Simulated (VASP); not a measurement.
Runs of VASP 6.6.1 on Al. The structure is that of space group Fm-3m (No. 225), or close to it. The cells are those of the table. 

```tsv
task	cell	cutoff (eV)	gap on the mesh (eV)	pressure (GPa)
electric field gradients	a = 2.848, b = 2.848, c = 2.862 Å, angles 59.8, 59.8, 60.3°, 1 atom	400	none	-2.9
electric field gradients	a = 2.877, b = 2.877, c = 2.862 Å, angles 60.2, 60.2, 59.7°, 1 atom	400	none	-4.3
electric field gradients	a = 2.848, b = 2.848, c = 2.834 Å, angles 60.2, 60.2, 59.7°, 1 atom	400	none	(a)
single point	a = 2.848, b = 2.848, c = 2.862 Å, angles 59.8, 59.8, 60.3°, 1 atom	500	none	-2.9
```

Alike in all rows: level LDA; potentials or basis VASP PAW LDA potentials, release 64 (Al); no spin polarisation; k mesh 17 × 17 × 17; smearing fermi-dirac 0.03 eV.

Q: Estimate the missing entries.

A: (a) -2.2.

Caveats: the cell stands under tension (at least some runs).

A gap of «none» marks levels without a gap at the run's occupations.

Timing: 4 timed runs behind this took 24 to 54 s of wall time each, on one MPI rank of Intel Xeon (Emerald Rapids) or Intel Xeon 8481C. Of these: LDA single point, 54 s. Launch command: `mpirun -np 1 vasp_std > vasp.out`. The hosts were shared with other jobs, which can slow a run.
